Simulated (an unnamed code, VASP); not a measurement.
# ScSbTe4 in VASP and in the unnamed code

The input INCAR:

```
  PREC = Accurate
  ENCUT = 600
  EDIFF = 1E-6
  ISMEAR = 0
  SIGMA = 0.1
  LREAL = F
  LASPH = T
  NELM = 100
  ALGO = Normal
  ISIF = 3
  LWAVE = F
  LCHARG = F
  GGA = PE
  IBRION = 2
  NSW = 90
  EDIFFG = -0.04
```

KPOINTS

```
regular mesh
0
Gamma
  4 4 4
```

Contents of POSCAR:

```
ScSbTe4
1.0
    4.7693184100      0.0000000000      0.0000000000
    0.0000000000      4.7693184100      0.0000000000
    0.0000000000      0.0000000000      6.8635460200
Sc Sb Te
1 1 4
Direct
    0.5000000000      0.5000000000      0.5000000000
    0.0000000000      0.0000000000      0.0000000000
    0.5000000000      0.0000000000      0.7327468400
    0.0000000000      0.5000000000      0.2672531600
    0.5000000000      0.0000000000      0.2672531600
    0.0000000000      0.5000000000      0.7327468400
```

Input for the unnamed code:

```yaml
crystal:
  lattice:
    - [4.76931841, 0.0, 0.0]
    - [0.0, 4.76931841, 0.0]
    - [0.0, 0.0, 6.86354602]
  atoms:
    - { symbol: Sc, position: [0.5, 0.5, 0.5] }
    - { symbol: Sb, position: [0.0, 0.0, 0.0] }
    - { symbol: Te, position: [0.5, 0.0, 0.73274684] }
    - { symbol: Te, position: [0.0, 0.5, 0.26725316] }
    - { symbol: Te, position: [0.5, 0.0, 0.26725316] }
    - { symbol: Te, position: [0.0, 0.5, 0.73274684] }
basis:
  ecutwfc: 420
kpoints:
  mp_grid: { grid: [4, 4, 4] }
hamiltonian:
  xc: pbe
scf:
  occupations: { method: gaussian, width: 0.1 }
  lower_state_search: "off"
output:
  forces: true
  stress: true
  eigenvalues: true
relax:
  adjacent_minimum: "off"
  f_tol: 0.04
  max_steps: 70
  cell: { stress_tol: 0.4 }
```

Change from the starting cell: species swapped into the NaHoF4 type (P4/mmm, No. 123).

Alike in both runs: task relaxation of cell and atoms; functional PBE; k mesh 4 × 4 × 4; occupations gaussian, width 0.1 eV; no spin polarisation.

|  | VASP | unnamed code |
| --- | --- | --- |
| version | VASP 6.6.1 | unnamed code |
| potentials or method | VASP PAW PBE potentials, release 64 (Sc_sv, Sb, Te), cutoff 600 eV | scalar-relativistic, plane waves, PAW |
| valence electrons in the cell | 40 | 90 |

|  | VASP | unnamed code | unnamed code less VASP |
| --- | --- | --- | --- |
| gap on the k mesh at the Fermi level, each at its own relaxed structure (eV) | none | none | - |
| relaxed volume (Å³/atom) | 31.77 | 31.81 | +0.043 |
| relaxed cell length with the largest relative difference (Å) | 5.082 | 5.086 | +0.0042 |

A gap of «none» marks a metal or a gap that the smearing closes. VASP's potentials hold 40 valence electrons a cell and the unnamed code's 90, so a difference there can come from the potentials and not from the codes.

Neither program's run includes spin-orbit coupling. Noted on VASP's run: the volume moved by over 15 %.

Run times:

|  | VASP | unnamed code |
| --- | --- | --- |
| wall time | not given | 122 s |
| run on | 1 core | 1 thread |
| processor | Intel Xeon 6975P-C (Granite Rapids) | Intel Xeon at 2.5 GHz (Skylake/Cascade Lake) |
| launch command | `mpirun -np 1 vasp_std > vasp.out` | `dft run input.yaml --threads 1 --pin off --max-ram 2560MiB --backend cpu --events-out ev --progress --plain --runs-dir out` |

Each time is that of a single run on a shared host, so it is rough. The unnamed code's time covers its whole relaxation, of 5 steps. The unnamed code was a development build. These times show the scale of the cost.
